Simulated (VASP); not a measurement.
GdO, 2 atoms in the cell. The typed cell holds 2 atoms: a = 3.818 Å, b = 3.818 Å, c = 3.818 Å, α = 60.00°, β = 60.00°, γ = 60.00°.  This cell differs from its parent crystal: atoms moved at random.

* Program: VASP 6.6.1
* Task: single point
* Functional: PBEsol
* Potentials or basis: VASP PAW PBE potentials, release 64 (Gd, O)
* Cutoff: 800 eV
* k mesh: 9 × 9 × 9
* Occupations: fermi-dirac, width 0.05 eV
* Spin: collinear spin, ferromagnetic start
* Starting moments: [7.0, 0.0] μB
* Dipole correction: no
* Second try: not_converged
* Further INCAR settings: ALGO = All; EDIFF = 1e-06; NBANDS = 23

Potentials or basis: VASP PAW PBE potentials, release 64 (Gd, O).

Command:

```sh
$ cat potpaw_PBE.64/Gd/POTCAR potpaw_PBE.64/O/POTCAR > POTCAR
$ mpirun -np 4 vasp_std > vasp.out
```

Hardware: 4 MPI ranks on Intel(R) Xeon(R) 6975P-C (Granite Rapids) (shared host).

Task: How long does it take, and how much memory?

Result: Run time: 17 min on 4 MPI ranks on Intel(R) Xeon(R) 6975P-C (Granite Rapids), with other jobs on the host, peak memory 2.1 GiB a rank. Counts: scf iterations 43, k points 365.
